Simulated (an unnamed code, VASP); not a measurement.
Be: VASP beside the unnamed code

```
CELL_PARAMETERS angstrom
2.02077 0.00000 0.00000
0.00000 2.02077 0.00000
0.00000 0.00000 2.66243
ATOMIC_POSITIONS crystal
Be 0.50000 0.50000 0.50000
```

Alike in both runs: functional PBE; k mesh 26 × 26 × 20; occupations gaussian, width 0.1 eV; no spin polarisation.

The unnamed code relaxed the structure, and its values are those at the end. VASP's run is a single point on that final structure, the one shown.

|  | VASP | unnamed code |
| --- | --- | --- |
| version | VASP 6.6.1 | unnamed code |
| potentials or method | VASP PAW PBE potentials, release 64 (Be) | scalar-relativistic, plane waves, PAW |
| plane-wave cutoff (eV) | 520 | 420 |
| valence electrons in the cell | 2 | 2 |

The unnamed code gave:

- gap on the k mesh at the Fermi level (eV): none
- pressure (GPa): 0.0

Task: Estimate VASP's values.

Result: gap on the k mesh at the Fermi level (eV): none; pressure (GPa): 0.1.

A gap of «none» marks a metal or a gap that the smearing closes.

Time and hardware:

- unnamed code: 10 s of wall time on 1 thread of an AMD EPYC 9R45 (Zen 5), started by `dft run input.yaml --threads 1 --pin off --max-ram 2048MiB --backend cpu --events-out ev --progress --plain --runs-dir out`.

Each run was timed once on a shared host, so it is rough. The unnamed code's time covers its whole relaxation, of 4 steps. The unnamed code was a development build. These times show the scale of the cost.
